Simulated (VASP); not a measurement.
# KCl (Fm-3m) in VASP: notebook

Aim: see how the results for KCl move with the level of theory and the settings. Levels: r2SCAN, PBE. Tasks: single point.

All numbers are computed with VASP 6.6.1; they aren't measurements. Logs are shortened: lines on timing, memory, paths and dates and some standing lists are left out, and cuts for length are marked.

### 1 The cell of the first run

The structure is cubic, space group Fm-3m (No. 225). Conventional cell: a = 6.290 Å, b = 6.290 Å, c = 6.290 Å, α = 90.00°, β = 90.00°, γ = 90.00°. K (site symmetry m-3m) has 6 Cl at 3.14 Å within 4.1 Å. Cl (site symmetry m-3m) has 6 K at 3.14 Å within 4.1 Å.

### 2 Single point, r2SCAN

File POSCAR:

```
KCl
1.0
    0.0000000000      3.1448483221      3.1448483221
    3.1448483221      0.0000000000      3.1448483221
    3.1448483221      3.1448483221      0.0000000000
K Cl
1 1
Direct
    0.0000000000      0.0000000000      0.0000000000
    0.5000000000      0.5000000000      0.5000000000
```

File INCAR.step1:

```
ALGO     = Normal         # electronic algorithm
EDIFF    = 1E-5           # SCF threshold, eV
ENCUT    = 550            # plane-wave cutoff, eV
GGA      = PE             # functional
GGA_COMPAT= False        
ISMEAR   = 0              # smearing method
LASPH    = True           # aspherical terms in the spheres
LCHARG   = False          # write CHGCAR
LREAL    = False          # projectors in reciprocal space
LWAVE    = True           # write WAVECAR
NBANDS   = 15             # bands
NELM     = 120            # most SCF steps
PREC     = Accurate       # precision mode
SIGMA    = 0.01           # smearing width, eV
```

File INCAR.step2:

```
ALGO     = Normal         # electronic algorithm
EDIFF    = 1E-6           # SCF threshold, eV
ENCUT    = 550            # plane-wave cutoff, eV
GGA_COMPAT= False        
ISIF     = 2              # what is computed and relaxed
ISMEAR   = 0              # smearing method
ISTART   = 1            
LASPH    = True           # aspherical terms in the spheres
LCHARG   = False          # write CHGCAR
LMIXTAU  = True         
LREAL    = False          # projectors in reciprocal space
LWAVE    = False          # write WAVECAR
METAGGA  = R2SCAN         # meta-GGA
NBANDS   = 15             # bands
NELM     = 120            # most SCF steps
PREC     = Accurate       # precision mode
SIGMA    = 0.01           # smearing width, eV
```

File KPOINTS:

```
k-points
0
Gamma
  4 4 4
```

Potentials or basis: VASP PAW PBE potentials, release 64 (K_sv, Cl).

The run is started by

```
> cat potpaw_PBE.64/K_sv/POTCAR potpaw_PBE.64/Cl/POTCAR > POTCAR
> cp INCAR.step1 INCAR
> mpirun -np 1 vasp_std > vasp.out
> cp INCAR.step2 INCAR
> mpirun -np 1 vasp_std > vasp.out
```

OUTCAR:

```text
EDIFF = 1E-6
   ENCUT = 550
   ISIF = 2
   ISMEAR = 0
   ISTART = 1
   LASPH = True
   LREAL = False
   METAGGA = R2SCAN
   NELM = 120
   PREC = Accurate

 ion  position               nearest neighbor table
   1  0.000  0.000  0.000-   2 3.14   2 3.14   2 3.14   2 3.14   2 3.14   2 3.14
   2  0.500  0.500  0.500-   1 3.14   1 3.14   1 3.14   1 3.14   1 3.14   1 3.14

  LATTYP: Found a face centered cubic cell.
 ALAT       =     6.2896966442

  Lattice vectors:

 A1 = (   0.0000000000,   3.1448483221,   3.1448483221)
 A2 = (   3.1448483221,   0.0000000000,   3.1448483221)
 A3 = (   3.1448483221,   3.1448483221,   0.0000000000)

Analysis of symmetry for initial positions (statically):
=====================================================================
 Subroutine PRICEL returns:
 Original cell was already a primitive cell.

 Routine SETGRP: Setting up the symmetry group for a
 face centered cubic supercell.

 Subroutine GETGRP returns: Found 48 space group operations
 (whereof 48 operations were pure point group operations)
 out of a pool of 48 trial point group operations.

The static configuration has the point symmetry O_h .

Analysis of symmetry for dynamics (positions and initial velocities):
=====================================================================
 Subroutine PRICEL returns:
 Original cell was already a primitive cell.

 Routine SETGRP: Setting up the symmetry group for a
 face centered cubic supercell.

 Subroutine GETGRP returns: Found 48 space group operations
 (whereof 48 operations were pure point group operations)
 out of a pool of 48 trial point group operations.

The dynamic configuration has the point symmetry O_h .

 Subroutine INISYM returns: Found 48 space group operations
 (whereof 48 operations are pure point group operations),
 and found     1 'primitive' translations

----------------------------------------------------------------------------------------

                                     Primitive cell

  volume of cell :      62.2055

  direct lattice vectors                    reciprocal lattice vectors
     0.000000000  3.144848322  3.144848322    -0.158990180  0.158990180  0.158990180
     3.144848322  0.000000000  3.144848322     0.158990180 -0.158990180  0.158990180
     3.144848322  3.144848322  0.000000000     0.158990180  0.158990180 -0.158990180

  length of vectors
     4.447487149  4.447487149  4.447487149     0.275379069  0.275379069  0.275379069

[... 73 lines left out ...]
   PSTRESS=    0.0 pullay stress
   NELECT =      16.0000    total number of electrons
   NUPDOWN=      -1.0000    fix difference up-down
   EMIN   =  10.00;   EMAX   =-10.00  energy-range for DOS
   EFERMI =   0.00;   METHOD = LEGACY
   ISMEAR =     0;   SIGMA  =   0.01  broadening in eV -4-tet -1-fermi 0-gaus
   EFERMI_NEDOS =   21; number of points for ismear=-14 and -15
   IALGO  =     38    algorithm
   IMIX   =      4    mixing-type and parameters
     AMIX     =   0.40;   BMIX     =  1.00
     AMIX_MAG =   1.60;   BMIX_MAG =  1.00
  volume/ion in A,a.u.               =      31.10       209.89
  Fermi-wavevector in a.u.,A,eV,Ry     =   1.041130  1.967451 14.748069  1.083952
  Thomas-Fermi vector in A             =   2.175737
   LORBIT       =      0    0 simple, 1 ext, 2 COOP (PROOUT), +10 PAW based schemes
   METAGGA = R2SCAN    functional components
   LHFCALC =     F    Hartree Fock is set to
   AEXX    =    0.0000 exact exchange contribution
   IVDW    =     0    specifies the selected vdW correction
   LEPSILON=     F    determine dielectric tensor
   LRPA    =     F    only Hartree local field effects (RPA)
 non-spin polarized calculation
 Gauss-broadening in eV      SIGMA  =   0.01
  energy-cutoff  :      550.00
  volume of cell :       62.21
 maximum number of plane-waves:      1837
 NGX is ok and might be reduce to    36
   NGX = 17   NGY = 17   NGZ = 17

 number of electron      16.0000001 magnetization

 Free energy of the ion-electron system (eV)
  ---------------------------------------------------
  ext. energy  EPLUGINS =         0.00000000
  ---------------------------------------------------
  free energy    TOTEN  =       -16.50688156 eV

  energy without entropy =      -16.50688156  energy(sigma->0) =      -16.50688156

 E-fermi :  -2.1880     XC(G=0):  -7.9603

 val. band max:       -2.2579658208   @ k =   0.0000   0.0000   0.0000
 cond. band min:       3.5771697575   @ k =   0.0000   0.0000   0.0000
 fundamental gap:      5.8351355783
 Fermi energy:        -2.1879983216

 k-point     1 :       0.0000    0.0000    0.0000
  band No.  band energies     occupation
      1     -30.5229      2.00000
      2     -14.9294      2.00000
      3     -13.2145      2.00000
      4     -13.2145      2.00000
      5     -13.2145      2.00000
      6      -2.2580      2.00000
      7      -2.2580      2.00000
      8      -2.2580      2.00000
      9       3.5772      0.00000
     10       6.7764      0.00000
     11       6.7764      0.00000
     12       6.7764      0.00000
     13       7.8201      0.00000
     14       7.8201      0.00000
[... 113 lines left out ...]
      2     -14.9134      2.00000
      3     -13.3116      2.00000
      4     -13.3116      2.00000
      5     -13.1333      2.00000
      6      -2.7396      2.00000
      7      -2.7380      2.00000
      8      -2.7380      2.00000
      9       6.3351      0.00000
     10       6.3351      0.00000
     11       8.1362      0.00000
     12       8.4863      0.00000
     13      10.2838      0.00000
     14      10.4391      0.00000
     15      10.7288      0.00000

------------------------ aborting loop because EDIFF is reached ----------------------------------------

  FORCE on cell =-STRESS in cart. coord.  units (eV):
  Direction    XX          YY          ZZ          XY          YZ          ZX
  --------------------------------------------------------------------------------------
  -------------------------------------------------------------------------------------
  Total        0.0094596      0.0094596      0.0094596      0.0000000      0.0000000     -0.0000000
  in kB        0.2436437      0.2436437      0.2436437      0.0000000      0.0000000     -0.0000000
  external PRESSURE =       0.2436437 kB  Pullay stress =       0.0000000 kB

 VOLUME and BASIS-vectors are now :
 -----------------------------------------------------------------------------
  energy-cutoff  :      550.00
  volume of cell :       62.21
      direct lattice vectors                 reciprocal lattice vectors
     0.000000000  3.144848322  3.144848322    -0.158990180  0.158990180  0.158990180
     3.144848322  0.000000000  3.144848322     0.158990180 -0.158990180  0.158990180
     3.144848322  3.144848322  0.000000000     0.158990180  0.158990180 -0.158990180

 POSITION                                       TOTAL-FORCE (eV/Angst)
 -----------------------------------------------------------------------------------
      0.00000      0.00000      0.00000        -0.000000     -0.000000      0.000000
      3.14485      3.14485      3.14485         0.000000      0.000000     -0.000000
 -----------------------------------------------------------------------------------
    total drift:                                0.000000      0.000000      0.000000

  FREE ENERGIE OF THE ION-ELECTRON SYSTEM (eV)
  ---------------------------------------------------
  free  energy   TOTEN  =       -16.5068815636 eV

  energy  without entropy=      -16.5068815636  energy(sigma->0) =      -16.50688156
```

Wall time 45 s (1 thread of AMD EPYC 7R13 (Zen 3), shared host); peak memory 0.18 GiB.

What came out:

```yaml
Free_energy: -16.5069 eV
Pressure: 0.0 GPa
Band_gap_on_the_k_mesh: 5.84 eV
```

Caveat: the k points lie up to 0.43 Å⁻¹ apart; the PAW data sets were made with another functional, which shifts forces and pressure a little.

### 3 Single point, PBE

File INCAR:

```
PREC     = Accurate       # precision mode
ENCUT    = 500            # plane-wave cutoff, eV
EDIFF    = 1E-6           # SCF threshold, eV
ISMEAR   = 0              # smearing method
SIGMA    = 0.01           # smearing width, eV
LREAL    = F              # projectors in reciprocal space
LASPH    = T              # aspherical terms in the spheres
NELM     = 120            # most SCF steps
ALGO     = Normal         # electronic algorithm
ISIF     = 2              # what is computed and relaxed
LWAVE    = F              # write WAVECAR
LCHARG   = F              # write CHGCAR
GGA      = PE             # functional
NBANDS   = 15             # bands
GGA_COMPAT= F
```

File KPOINTS:

```
regular mesh
0
Gamma
  8 8 8
```

POSCAR is that of step 2.

Potentials or basis: VASP PAW PBE potentials, release 64 (K_sv, Cl).

The run is started by

```
> cat potpaw_PBE.64/K_sv/POTCAR potpaw_PBE.64/Cl/POTCAR > POTCAR
> mpirun -np 1 vasp_std > vasp.out
```

Run time: 17 s. Hardware: 1 thread of AMD EPYC 7R13 (Zen 3), shared host; peak memory 0.15 GiB.

It converged, with:

```
Free energy            : -6.8032 eV
Pressure               : 0.8 GPa
Band gap on the k mesh : 5.19 eV
```

Levels at points of the mesh, in eV from the valence-band top:
| k point | band 4 | band 5 | band 6 | band 7 | band 8 | band 9 | band 10 | band 11 | band 12 | band 13 |
| --- | --- | --- | --- | --- | --- | --- | --- | --- | --- | --- |
| (0.00, 0.00, 0.00) | -10.65 | -10.65 | 0.00 | 0.00 | 0.00 | 5.19 | 8.38 | 8.38 | 8.38 | 9.26 |
| (0.50, 0.00, 0.00) | -10.66 | -10.41 | -1.06 | -0.33 | -0.33 | 7.60 | 8.61 | 10.53 | 10.53 | 11.42 |
| (0.50, 0.50, 0.00) | -10.71 | -10.71 | -0.66 | -0.22 | -0.22 | 6.53 | 8.36 | 10.08 | 10.24 | 10.63 |
